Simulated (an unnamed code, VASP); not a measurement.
## KI: VASP beside the unnamed code

```
K I
1.0
     3.74871    0.00000    0.00000
     0.00000    3.74871    0.00000
     0.00000    0.00000    5.62306
K I
1 1
Direct
  0.00000 0.00000 0.00000
  0.50000 0.50000 0.50000
```

Alike in both runs: task single point; functional PBE; k mesh 6 × 6 × 6; occupations gaussian, width 0.05 eV; no spin polarisation.

```csv
,VASP,unnamed code
version,VASP 6.6.1,unnamed code
potentials or method,"VASP PAW PBE potentials, release 64 (K_sv, I)","scalar-relativistic, plane waves, PAW"
plane-wave cutoff (eV),500,420
valence electrons in the cell,16,26
```

The unnamed code gave:

- gap on the k mesh at the Fermi level (eV): 0.27
- pressure (GPa): 1.5
- traceless stress, the component that is largest in VASP (GPa): -9.25

Problem. What did VASP give for the same quantities?

Solution. gap on the k mesh at the Fermi level (eV): 0.27; pressure (GPa): 1.5; traceless stress, the component that is largest in VASP (GPa): -9.23.

VASP's potentials hold 16 valence electrons a cell and the unnamed code's 26, so a difference there can come from the potentials and not from the codes.

Neither program's run includes spin-orbit coupling.

Time and hardware:

- unnamed code: 3.5 s of wall time on 1 thread (processor not recorded), started by `dft run input.yaml --threads 1 --pin off --max-ram 1228MiB --backend cpu --events-out ev --progress --plain --runs-dir out`.

Each run was timed once on a host shared with other jobs, which can slow it. A run may also have computed things that aren't shown. The unnamed code was a development build.
